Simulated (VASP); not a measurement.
# Al32N (a cell with a defect) in VASP: single point with PBE

Aim: the single point of Al32N (a cell with a defect) with PBE.

Program: VASP 6.6.1. These are calculated values, not measurements. Logs are shortened: lines on timing, memory, paths and dates and some standing lists are left out, and cuts for length are marked.

### Step 1. The cell of the first run

The cell holds a defect, 33 atoms: a = 8.100 Å, b = 8.100 Å, c = 8.100 Å, α = 90.00°, β = 90.00°, γ = 90.00°.

### Step 2. Single point, PBE

Contents of INCAR:

```
SYSTEM = Al32N
ALGO = Normal ; EDIFF = 1E-6
ENCUT = 520 ; GGA = PE
GGA_COMPAT = .False. ; ISIF = 2
ISMEAR = 0 ; LASPH = .True.
LCHARG = .False. ; LREAL = Auto
LWAVE = .False. ; NBANDS = 72
NELM = 120 ; PREC = Accurate
SIGMA = 0.1
```

Contents of KPOINTS:

```
k-points
0
Gamma
  3 3 3
  0 0 0
```

Contents of POSCAR:

```
Al32N
1.0
    8.1000000000      0.0000000000      0.0000000000
    0.0000000000      8.1000000000      0.0000000000
    0.0000000000      0.0000000000      8.1000000000
Al N
32 1
Direct
    0.5002395062      0.0009585185     -0.0046108642
    0.7456745679      0.2511261728     -0.0011658025
    0.7364432099      0.0037569136      0.2461337037
   -0.0024620988      0.0038539506      0.0011125926
    0.2506671605      0.2528897531     -0.0028828395
    0.4984841975      0.4983075309      0.0007216049
    0.7404914815      0.7499561728      0.0000192593
    0.2559170370      0.0069249383      0.2430003704
    0.5002259259      0.2546014815      0.2489022222
    0.7494917284      0.4995685185      0.2536701235
    0.4967676543     -0.0032135802      0.5005193827
    0.7401098765      0.2499128395      0.4999139506
    0.7494032099     -0.0036780247      0.7504296296
   -0.0012697531      0.4930877778     -0.0015646914
    0.2560944444      0.7490983951      0.0016386420
   -0.0024690123      0.2488520988      0.2455670370
    0.2477704938      0.4926158025      0.2514277778
    0.4967419753      0.7493961728      0.2529733333
   -0.0039909877      0.0316301235      0.5058390123
    0.2564633333      0.2483358025      0.5008140741
    0.5006962963      0.5023992593      0.5004828395
    0.7668633333      0.7512327160      0.4986943210
    0.2479258025     -0.0013659259      0.7574507407
    0.4985118519      0.2492504938      0.7516675309
    0.7473395062      0.4992940741      0.7505845679
   -0.0039788889      0.7440227160      0.2193879012
   -0.0024670370      0.4838103704      0.5049659259
    0.2501143210      0.7450625926      0.5048280247
   -0.0012477778      0.2514306173      0.7573429630
    0.2469891358      0.4998128395      0.7500670370
    0.5006482716      0.7494179012      0.7476718519
   -0.0024109877      0.7449627160      0.7651960494
    0.0373329630      0.8175376543      0.4332995062
```

Potentials or basis: VASP PAW PBE potentials, release 64 (Al, N).

Started as:

```bash
$ cat potpaw_PBE.64/Al/POTCAR potpaw_PBE.64/N/POTCAR > POTCAR
$ mpirun -np 1 vasp_std > vasp.out
```

OUTCAR:

```text
SYSTEM = Al32N
   EDIFF = 1E-6
   ENCUT = 520
   GGA = PE
   ISIF = 2
   ISMEAR = 0
   LASPH = .True.
   LREAL = Auto
   NELM = 120
   PREC = Accurate

 ion  position               nearest neighbor table
   1  0.500  0.001  0.995-   3 2.79  23 2.81   7 2.81   8 2.82  24 2.82  13 2.83   2 2.84  15 2.84
                            31 2.86   5 2.87   9 2.90  18 2.92
   2  0.746  0.251  0.999-  24 2.83   6 2.83  29 2.83   3 2.83  14 2.84   9 2.84   1 2.84  25 2.84
                            16 2.86   4 2.86  13 2.88  10 2.88
   3  0.736  0.004  0.246-   1 2.79   9 2.79  18 2.83  11 2.83   2 2.83   7 2.86  12 2.86   4 2.90
                            16 2.90  22 2.90  26 2.98  19 2.98
   4  0.998  0.004  0.001-  26 2.75  16 2.80  29 2.81  23 2.83  32 2.84  13 2.86   2 2.86   8 2.87
                             5 2.88   3 2.90   7 2.93  15 2.94
   5  0.251  0.253  0.997-  29 2.82   8 2.82  14 2.82   6 2.83  24 2.83  30 2.83  23 2.83  17 2.83
                             9 2.87   1 2.87  16 2.87   4 2.88
   6  0.498  0.498  0.001-   9 2.82  15 2.83   5 2.83   7 2.83   2 2.83  24 2.85  25 2.86  17 2.87
                            30 2.88  18 2.88  10 2.89  31 2.89
   7  0.740  0.750  0.000-  26 2.73   1 2.81  31 2.82  32 2.82   6 2.83  13 2.84  18 2.85   3 2.86
                            25 2.86  10 2.89   4 2.93  14 2.95
   8  0.256  0.007  0.243-   5 2.82   1 2.82   9 2.82  18 2.86  11 2.86  15 2.86  20 2.86   4 2.87
                            16 2.87  28 3.00  26 3.00  19 3.00
   9  0.500  0.255  0.249-   3 2.79  17 2.81  12 2.81   6 2.82   8 2.82  10 2.83   2 2.84  20 2.84
[... 32 lines left out ...]
                            29 2.86  12 2.86   7 2.86  22 2.89
  26  0.996  0.744  0.219-  33 1.86  14 2.71   7 2.73  15 2.75   4 2.75  10 2.83  17 2.89  22 2.93
                             3 2.98   8 3.00  28 3.10  27 3.13  19 3.29
  27  0.998  0.484  0.505-  29 2.78  12 2.82  16 2.83  20 2.84  30 2.84  25 2.84  22 2.86  10 2.86
                            17 2.89  28 2.94  32 2.99  26 3.13
  28  0.250  0.745  0.505-  33 1.91  30 2.81  21 2.83  31 2.83  11 2.85  18 2.86  17 2.90  23 2.90
                            32 2.94  27 2.94   8 3.00  26 3.10  19 3.10
  29  0.999  0.251  0.757-  19 2.71  14 2.76  27 2.78   4 2.81   5 2.82   2 2.83  30 2.85  25 2.86
                            23 2.88  13 2.89  20 2.95  12 2.96
  30  0.247  0.500  0.750-  28 2.81   5 2.83  32 2.84  27 2.84  14 2.84  29 2.85  20 2.87  15 2.87
                            24 2.88   6 2.88  31 2.88  21 2.88
  31  0.501  0.749  0.748-   7 2.82  28 2.83  21 2.83  11 2.83  13 2.84  25 2.85  15 2.86   1 2.86
                            23 2.88  30 2.88   6 2.89  22 2.95
  32  0.998  0.745  0.765-  14 2.78   7 2.82  30 2.84   4 2.84  15 2.84  25 2.84  22 2.86  13 2.86
                            23 2.89  28 2.94  27 2.99  19 3.13
  33  0.037  0.818  0.433-  19 1.86  26 1.86  28 1.91  22 2.32

  LATTYP: Found a simple cubic cell.
 ALAT       =     8.1000000000

  Lattice vectors:

 A1 = (   8.1000000000,   0.0000000000,   0.0000000000)
 A2 = (   0.0000000000,   8.1000000000,   0.0000000000)
 A3 = (   0.0000000000,   0.0000000000,   8.1000000000)

Analysis of symmetry for initial positions (statically):
=====================================================================
 Subroutine PRICEL returns:
 Original cell was already a primitive cell.

 Routine SETGRP: Setting up the symmetry group for a
 simple cubic supercell.

 Subroutine GETGRP returns: Found  1 space group operations
 (whereof  1 operations were pure point group operations)
 out of a pool of 48 trial point group operations.

The static configuration has the point symmetry C_1 .

Analysis of symmetry for dynamics (positions and initial velocities):
=====================================================================
 Subroutine PRICEL returns:
 Original cell was already a primitive cell.

 Routine SETGRP: Setting up the symmetry group for a
 simple cubic supercell.

 Subroutine GETGRP returns: Found  1 space group operations
 (whereof  1 operations were pure point group operations)
 out of a pool of 48 trial point group operations.

The dynamic configuration has the point symmetry C_1 .

 Subroutine INISYM returns: Found  1 space group operations
 (whereof  1 operations are pure point group operations),
 and found     1 'primitive' translations

----------------------------------------------------------------------------------------

                                     Primitive cell

  volume of cell :     531.4410

  direct lattice vectors                    reciprocal lattice vectors
     8.100000000  0.000000000  0.000000000     0.123456790  0.000000000  0.000000000
[... 91 lines left out ...]

  Length of vectors
     0.041152263  0.041152263  0.041152263

  Shift w.r.t. Gamma in fractional coordinates (k-lattice)
     0.000000000  0.000000000  0.000000000

 Subroutine IBZKPT returns following result:
 ===========================================

 Found     14 irreducible k-points:

 Following reciprocal coordinates:
            Coordinates               Weight
  0.000000  0.000000  0.000000      1.000000
  0.333333  0.000000  0.000000      2.000000
  0.000000  0.333333  0.000000      2.000000
  0.000000  0.000000  0.333333      2.000000
  0.333333  0.333333  0.000000      2.000000
  0.000000  0.333333  0.333333      2.000000
  0.333333  0.000000  0.333333      2.000000
 -0.333333  0.333333  0.000000      2.000000
 -0.333333  0.000000  0.333333      2.000000
  0.000000 -0.333333  0.333333      2.000000
  0.333333  0.333333  0.333333      2.000000
 -0.333333  0.333333  0.333333      2.000000
 -0.333333 -0.333333  0.333333      2.000000
  0.333333 -0.333333  0.333333      2.000000
   k-points           NKPTS =     14   k-points in BZ     NKDIM =     14   number of bands    NBANDS=     72
   number of dos      NEDOS =    301   number of ions     NIONS =     33
   total plane-waves  NPLWV = 216000
   dimension x,y,z NGX =    60 NGY =   60 NGZ =   60
   dimension x,y,z NGXF=   120 NGYF=  120 NGZF=  120
   ions per type =              32   1
   NGX,Y,Z   is equivalent  to a cutoff of  12.31, 12.31, 12.31 a.u.
   NGXF,Y,Z  is equivalent  to a cutoff of  24.63, 24.63, 24.63 a.u.
 SYSTEM =  Al32N
   PREC   = accura    normal or accurate (medium, high low for compatibility)
   ISTART =      0    job   : 0-new  1-cont  2-samecut
   ICHARG =      2    charge: 1-file 2-atom 10-const
   ISPIN  =      1    spin polarized calculation?
   LNONCOLLINEAR =      F non collinear calculations
   LSORBIT =      F    spin-orbit coupling
   LASPH  =      T    aspherical Exc in radial PAW
   ENCUT  =  520.0 eV  38.22 Ry    6.18 a.u.  15.06 15.06 15.06*2*pi/ulx,y,z
   NELM   =    120;   NELMIN=  2; NELMDL= -5     # of ELM steps
   EDIFF  = 0.1E-05   stopping-criterion for ELM
   LREAL  =      T    real-space projection
   EDIFFG = 0.1E-04   stopping-criterion for IOM
   NSW    =      0    number of steps for IOM
   IBRION =     -1    ionic relax: 0-MD 1-quasi-New 2-CG
   NFREE  =      0    steps in history (QN), initial steepest desc. (CG)
   ISIF   =      2    stress and relaxation
   ISYM   =      2    0-nonsym 1-usesym 2-fastsym
   POTIM  = 0.5000    time-step for ionic-motion
   TEBEG  =    0.0;   TEEND  =   0.0 temperature during run
   PSTRESS=    0.0 pullay stress
   NELECT =     101.0000    total number of electrons
   NUPDOWN=      -1.0000    fix difference up-down
   EMIN   =  10.00;   EMAX   =-10.00  energy-range for DOS
   EFERMI =   0.00;   METHOD = LEGACY
   ISMEAR =     0;   SIGMA  =   0.10  broadening in eV -4-tet -1-fermi 0-gaus
   EFERMI_NEDOS =   21; number of points for ismear=-14 and -15
   IALGO  =     38    algorithm
   IMIX   =      4    mixing-type and parameters
     AMIX     =   0.40;   BMIX     =  1.00
     AMIX_MAG =   1.60;   BMIX_MAG =  1.00
  volume/ion in A,a.u.               =      16.10       108.68
  Fermi-wavevector in a.u.,A,eV,Ry     =   0.941233  1.778672 12.053656  0.885919
  Thomas-Fermi vector in A             =   2.068723
   LORBIT       =      0    0 simple, 1 ext, 2 COOP (PROOUT), +10 PAW based schemes
   GGA     = PE    functional components
   LHFCALC =     F    Hartree Fock is set to
   AEXX    =    0.0000 exact exchange contribution
   IVDW    =     0    specifies the selected vdW correction
   LEPSILON=     F    determine dielectric tensor
   LRPA    =     F    only Hartree local field effects (RPA)
 non-spin polarized calculation
 Gauss-broadening in eV      SIGMA  =   0.10
  energy-cutoff  :      520.00
  volume of cell :      531.44
 maximum number of plane-waves:     14358
   NGX = 31   NGY = 31   NGZ = 31

 number of electron     101.0000000 magnetization

 Free energy of the ion-electron system (eV)
  ---------------------------------------------------
  ext. energy  EPLUGINS =         0.00000000
  ---------------------------------------------------
  free energy    TOTEN  =      -128.67385775 eV

  energy without entropy =     -128.64482104  energy(sigma->0) =     -128.65933939

 E-fermi :   7.9702     XC(G=0): -10.2381

 val. band max:        7.9169962846   @ k =   0.0000  -0.3333   0.3333
 cond. band min:       8.0082118797   @ k =   0.3333   0.0000   0.0000
 fundamental gap:      0.0912155951
 Fermi energy:         7.9702052849

 k-point     1 :       0.0000    0.0000    0.0000
  band No.  band energies     occupation
      1      -7.6942      2.00000
      2      -2.9139      2.00000
      3      -0.9792      2.00000
      4      -0.9510      2.00000
      5      -0.9280      2.00000
      6      -0.8882      2.00000
[... 899 lines left out ...]
     61       9.7010      0.00000
     62       9.8141      0.00000
 [bands above 62 left out]

------------------------ aborting loop because EDIFF is reached ----------------------------------------

  FORCE on cell =-STRESS in cart. coord.  units (eV):
  Direction    XX          YY          ZZ          XY          YZ          ZX
  --------------------------------------------------------------------------------------
  -------------------------------------------------------------------------------------
  Total        0.3246451      4.4120657      4.3635138     -0.6942458      0.0153230      0.7100063
  in kB        0.9787332     13.3014042     13.1550311     -2.0929979      0.0461956      2.1405122
  external PRESSURE =       9.1450562 kB  Pullay stress =       0.0000000 kB

 VOLUME and BASIS-vectors are now :
 -----------------------------------------------------------------------------
  energy-cutoff  :      520.00
  volume of cell :      531.44
      direct lattice vectors                 reciprocal lattice vectors
     8.100000000  0.000000000  0.000000000     0.123456790  0.000000000  0.000000000
     0.000000000  8.100000000  0.000000000     0.000000000  0.123456790  0.000000000
     0.000000000  0.000000000  8.100000000     0.000000000  0.000000000  0.123456790

 POSITION                                       TOTAL-FORCE (eV/Angst)
 -----------------------------------------------------------------------------------
      4.05194      0.00776      8.06265         0.003595      0.001834     -0.002573
      6.03996      2.03412      8.09056        -0.005966     -0.002326      0.002724
      5.96519      0.03043      1.99368        -0.010626     -0.006056      0.007240
      8.08006      0.03122      0.00901        -0.006117      0.003576      0.001334
      2.03040      2.04841      8.07665         0.000405      0.006284     -0.005786
      4.03772      4.03629      0.00584        -0.005078     -0.006940      0.003937
[... 25 lines left out ...]
      8.08047      6.03420      6.19809        -0.005728     -0.009081      0.022220
      0.30240      6.62205      3.50973         0.041727      0.036073     -0.046238
 -----------------------------------------------------------------------------------
    total drift:                               -0.036232     -0.001398      0.000707

  FREE ENERGIE OF THE ION-ELECTRON SYSTEM (eV)
  ---------------------------------------------------
  free  energy   TOTEN  =      -128.6738577479 eV

  energy  without entropy=     -128.6448210388  energy(sigma->0) =     -128.65933939
```

Run time: 19 min. Hardware: 1 thread of Oxide Virtual Turin-like, shared host; peak memory 0.63 GiB.

Results:

```
Free energy            : -128.6739 eV
Pressure               : 0.9 GPa
Largest force          : 0.072 eV/Å
Band gap on the k mesh : zero (an odd number of electrons rules out a gap without spin polarisation)
```

Forces on the atoms (eV/Å):
```
Al   0.004  0.002 -0.003
Al  -0.006 -0.002  0.003
Al  -0.011 -0.006  0.007
Al  -0.006  0.004  0.001
Al   0.000  0.006 -0.006
Al  -0.005 -0.007  0.004
Al  -0.007  0.000  0.000
Al   0.003  0.011 -0.010
Al   0.003  0.002 -0.001
Al   0.000  0.005  0.007
Al  -0.008 -0.008  0.000
Al  -0.007  0.000 -0.001
Al   0.002 -0.008 -0.005
Al   0.000 -0.008 -0.001
Al   0.003  0.001  0.006
Al  -0.006  0.001 -0.001
Al  -0.004 -0.009  0.000
Al  -0.009  0.000  0.009
Al  -0.004  0.022  0.005
Al   0.001 -0.005  0.000
Al   0.002  0.006  0.002
Al   0.050  0.010 -0.009
Al  -0.006 -0.001  0.009
Al  -0.004 -0.005  0.007
Al  -0.011 -0.004  0.005
Al  -0.003 -0.007 -0.026
Al  -0.005 -0.012  0.008
Al   0.004 -0.009  0.010
Al  -0.001  0.001  0.006
Al  -0.007 -0.003  0.004
Al   0.002 -0.002 -0.005
Al  -0.006 -0.009  0.022
N    0.042  0.036 -0.046
```

Levels at points of the mesh, in eV from the Fermi level:
```tsv
k point	band 47	band 48	band 49	band 50	band 51	band 52	band 53	band 54
(0.00, 0.00, 0.00)	-0.31	-0.12	0.10	0.11	0.23	0.29	0.31	0.39
```

The gap in the log of VASP goes by the Fermi energy; the results here count the filled bands.